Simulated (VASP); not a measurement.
# LiNbO3 (R-3) in VASP: a series of runs, part 2 of 2

VASP 6.6.1. The steps go on from the part before.

**3. Single point, LDA (9.32 Å³/atom)**

This run uses another cell than the first one, of 9.32 Å³/atom.

INCAR

```
SYSTEM = LiNbO3
  PREC = Accurate
  ENCUT = 520
  EDIFF = 1E-6
  ISMEAR = 0
  SIGMA = 0.02
  LREAL = .False.
  LASPH = .True.
  NELM = 100
  ALGO = Normal
  ISIF = 2
  LWAVE = .False.
  LCHARG = .True.
  GGA = CA
  LELF = .True.
  LVHAR = .True.
  NBANDS = 45
```

KPOINTS

```
Automatic mesh
0
Gamma
  6 6 6
  0 0 0
```

POSCAR

```
LiNbO3
1.0
    2.4988983789      1.4427396518      4.3095681942
   -2.4988983789      1.4427396518      4.3095681942
    0.0000000000     -2.8854793035      4.3095681942
Li Nb O
2 2 6
Direct
    0.3574829032      0.3574829032      0.3574829032
    0.6425170968      0.6425170968      0.6425170968
    0.1406952186      0.1406952186      0.1406952186
    0.8593047814      0.8593047814      0.8593047814
    0.5570695351      0.9512262649      0.2391574604
    0.2391574604      0.5570695351      0.9512262649
    0.9512262649      0.2391574604      0.5570695351
    0.4429304649      0.0487737351      0.7608425396
    0.7608425396      0.4429304649      0.0487737351
    0.0487737351      0.7608425396      0.4429304649
```

Potentials or basis: VASP PAW LDA potentials, release 64 (Li_sv, Nb_sv, O).

Started as:

```console
> cat potpaw_LDA.64/Li_sv/POTCAR potpaw_LDA.64/Nb_sv/POTCAR potpaw_LDA.64/O/POTCAR > POTCAR
> mpirun -np 1 vasp_std > vasp.out
```

Run time: 1.7 min. Hardware: 1 thread of Intel Xeon 6975P-C (Granite Rapids), shared host; peak memory 0.28 GiB.

The run converged. Its results:

- Free energy: -86.5995 eV
- Largest force: 0.051 eV/Å
- Band gap on the k mesh: 3.79 eV (least direct gap 3.88 eV)

Forces in eV/Å, atoms in the order of the input:
```
Li   0.000  0.000  0.000
Li   0.000  0.000  0.000
Nb   0.000  0.000  0.035
Nb   0.000  0.000 -0.035
O   -0.014 -0.039  0.029
O    0.041  0.007  0.029
O   -0.027  0.032  0.029
O    0.014  0.039 -0.029
O   -0.041 -0.007 -0.029
O    0.027 -0.032 -0.029
```

Levels at points of the mesh, in eV from the valence-band top:
| k point | band 31 | band 32 | band 33 | band 34 | band 35 | band 36 | band 37 | band 38 |
| --- | --- | --- | --- | --- | --- | --- | --- | --- |
| (0.00, 0.00, 0.00) | -0.62 | -0.26 | -0.26 | -0.12 | 4.10 | 4.82 | 4.82 | 5.02 |
| (0.50, 0.00, 0.00) | -0.40 | -0.30 | -0.19 | -0.16 | 3.83 | 3.95 | 4.88 | 5.03 |
| (0.50, 0.50, 0.00) | -0.40 | -0.34 | -0.34 | -0.18 | 3.86 | 4.62 | 4.87 | 4.90 |
| (0.50, 0.50, 0.50) | -0.54 | -0.54 | -0.31 | -0.31 | 4.27 | 4.87 | 4.87 | 5.42 |

Caveat: the cutoff is under 1.25 times the usual one of these potentials, so pressure, stress and relaxed cells hold a basis-set (Pulay) error. A k mesh can miss the band edges.

**4. Single point, LDA (9.64 Å³/atom)**

This run uses another cell than the first one, of 9.64 Å³/atom.

INCAR

```
SYSTEM = LiNbO3
PREC = Accurate ; ENCUT = 520
EDIFF = 1E-6 ; ISMEAR = 0
SIGMA = 0.02 ; LREAL = .FALSE.
LASPH = .TRUE. ; NELM = 60
ALGO = Normal ; ISIF = 2
LWAVE = .FALSE. ; LCHARG = .FALSE.
GGA = CA ; NBANDS = 45
```

KPOINTS

```
Automatic mesh
0
G
  6 6 6
  0 0 0
```

POSCAR

```
LiNbO3
1.0
    2.5186038279      1.4541165980      4.3870233907
   -2.5186038279      1.4541165980      4.3870233907
    0.0000000000     -2.9082331960      4.3870233907
Li Nb O
2 2 6
Direct
    0.3573637289      0.3573637289      0.3573637289
    0.6426362711      0.6426362711      0.6426362711
    0.1417110378      0.1417110378      0.1417110378
    0.8582889622      0.8582889622      0.8582889622
    0.5582505244      0.9525490854      0.2341802249
    0.2341802249      0.5582505244      0.9525490854
    0.9525490854      0.2341802249      0.5582505244
    0.4417494756      0.0474509146      0.7658197751
    0.7658197751      0.4417494756      0.0474509146
    0.0474509146      0.7658197751      0.4417494756
```

Started as:

```console
> cat potpaw_LDA.64/Li_sv/POTCAR potpaw_LDA.64/Nb_sv/POTCAR potpaw_LDA.64/O/POTCAR > POTCAR
> mpirun -np 1 vasp_std > vasp.out
```

It took 1.7 min on 1 thread of Intel Xeon 6975P-C (Granite Rapids), shared host; peak memory 0.28 GiB.

It converged, with:

```yaml
Free_energy: -86.8715 eV
Largest_force: 0.051 eV/Å
Band_gap_on_the_k_mesh: 3.86 eV (least direct gap 3.90 eV)
```

Forces in eV/Å, atoms in the order of the input:
```
Li   0.000  0.000  0.001
Li   0.000  0.000 -0.001
Nb   0.000  0.000  0.036
Nb   0.000  0.000 -0.036
O   -0.014 -0.039  0.029
O    0.041  0.007  0.029
O   -0.027  0.032  0.029
O    0.014  0.039 -0.029
O   -0.041 -0.007 -0.029
O    0.027 -0.032 -0.029
```

Levels at points of the mesh, in eV from the valence-band top:
| k point | band 32 | band 33 | band 34 | band 35 | band 36 | band 37 |
| --- | --- | --- | --- | --- | --- | --- |
| (0.00, 0.00, 0.00) | -0.24 | -0.24 | -0.17 | 4.21 | 4.84 | 4.84 |
| (0.50, 0.00, 0.00) | -0.29 | -0.18 | -0.14 | 3.91 | 3.96 | 4.92 |
| (0.50, 0.50, 0.00) | -0.34 | -0.30 | -0.14 | 3.90 | 4.58 | 4.87 |
| (0.50, 0.50, 0.50) | -0.48 | -0.31 | -0.31 | 4.31 | 4.89 | 4.89 |

Caveat: the cutoff is under 1.25 times the usual one of these potentials, so pressure, stress and relaxed cells hold a basis-set (Pulay) error. A k mesh can miss the band edges.

**5. Single point, LDA (9.96 Å³/atom)**

This run uses another cell than the first one, of 9.96 Å³/atom.

INCAR

```
SYSTEM = LiNbO3
ALGO     = Normal         ! electronic algorithm
EDIFF    = 1E-6           ! SCF threshold, eV
ENCUT    = 520            ! plane-wave cutoff, eV
ISIF     = 2              ! what is computed and relaxed
ISMEAR   = 0              ! smearing method
LASPH    = .True.         ! aspherical terms in the spheres
LCHARG   = .True.         ! write CHGCAR
LELF     = .True.         ! ELF
LREAL    = .False.        ! projectors in reciprocal space
LVHAR    = .True.       
LWAVE    = .False.        ! write WAVECAR
NBANDS   = 45             ! bands
NELM     = 60             ! most SCF steps
PREC     = Accurate       ! precision mode
SIGMA    = 0.02           ! smearing width, eV
```

KPOINTS

```
k-points
0
Gamma
  6 6 6
  0 0 0
```

POSCAR

```
LiNbO3
1.0
    2.5374057836      1.4649719122      4.4647410830
   -2.5374057836      1.4649719122      4.4647410830
    0.0000000000     -2.9299438244      4.4647410829
Li Nb O
2 2 6
Direct
    0.3570871847      0.3570871847      0.3570871847
    0.6429128153      0.6429128153      0.6429128153
    0.1426028821      0.1426028821      0.1426028821
    0.8573971179      0.8573971179      0.8573971179
    0.5591342993      0.9539752058      0.2292741800
    0.2292741800      0.5591342993      0.9539752058
    0.9539752058      0.2292741800      0.5591342993
    0.4408657007      0.0460247942      0.7707258200
    0.7707258200      0.4408657007      0.0460247942
    0.0460247942      0.7707258200      0.4408657007
```

Started as:

```console
> cat potpaw_LDA.64/Li_sv/POTCAR potpaw_LDA.64/Nb_sv/POTCAR potpaw_LDA.64/O/POTCAR > POTCAR
> mpirun -np 1 vasp_std > vasp.out
```

Wall time 2 min (1 thread of Intel Xeon 6975P-C (Granite Rapids), shared host); peak memory 0.28 GiB.

It converged, with:

- Free energy: -87.0487 eV
- Largest force: 0.051 eV/Å
- Band gap on the k mesh: 3.90 eV (least direct gap 3.92 eV)

Forces in eV/Å, atoms in the order of the input:
```
Li   0.000  0.000  0.004
Li   0.000  0.000 -0.004
Nb   0.000  0.000  0.034
Nb   0.000  0.000 -0.034
O   -0.012 -0.041  0.028
O    0.042  0.010  0.028
O   -0.029  0.031  0.028
O    0.012  0.041 -0.028
O   -0.042 -0.010 -0.028
O    0.029 -0.031 -0.028
```

Levels at points of the mesh, in eV from the valence-band top:
| k point | band 31 | band 32 | band 33 | band 34 | band 35 | band 36 | band 37 | band 38 |
| --- | --- | --- | --- | --- | --- | --- | --- | --- |
| (0.00, 0.00, 0.00) | -0.53 | -0.24 | -0.24 | -0.24 | 4.28 | 4.85 | 4.85 | 4.88 |
| (0.50, 0.00, 0.00) | -0.40 | -0.28 | -0.18 | -0.14 | 3.96 | 3.96 | 4.89 | 4.94 |
| (0.50, 0.50, 0.00) | -0.38 | -0.35 | -0.28 | -0.12 | 3.93 | 4.54 | 4.83 | 4.91 |
| (0.50, 0.50, 0.50) | -0.44 | -0.44 | -0.32 | -0.32 | 4.34 | 4.89 | 4.89 | 5.27 |

Caveat: the cutoff is under 1.25 times the usual one of these potentials, so pressure, stress and relaxed cells hold a basis-set (Pulay) error. A k mesh can miss the band edges.

**6. The runs side by side**

```tsv
task	cell	cutoff (eV)	gap on the mesh (eV)	largest force (eV/Å)
relaxation of cell and atoms	relaxed from a = 5.511 Å, angles 55.7°, 10 atoms, atomic positions A	600	3.93	-
single point	a = 5.186 Å, angles 57.6°, 10 atoms, atomic positions B	520	3.79	0.05
single point	a = 5.263 Å, angles 57.2°, 10 atoms, atomic positions C	520	3.86	0.05
single point	a = 5.340 Å, angles 56.7°, 10 atoms, atomic positions D	520	3.90	0.05
```

Alike in all rows: level LDA; potentials or basis VASP PAW LDA potentials, release 64 (Li_sv, Nb_sv, O); no spin polarisation; k mesh 6 × 6 × 6; smearing gaussian 0.02 eV.

Caveats: the cutoff is under 1.25 times the usual one of these potentials, so pressure, stress and relaxed cells hold a basis-set (Pulay) error.

Total energies depend on the potentials used, so only differences within one code and one set of settings carry meaning.
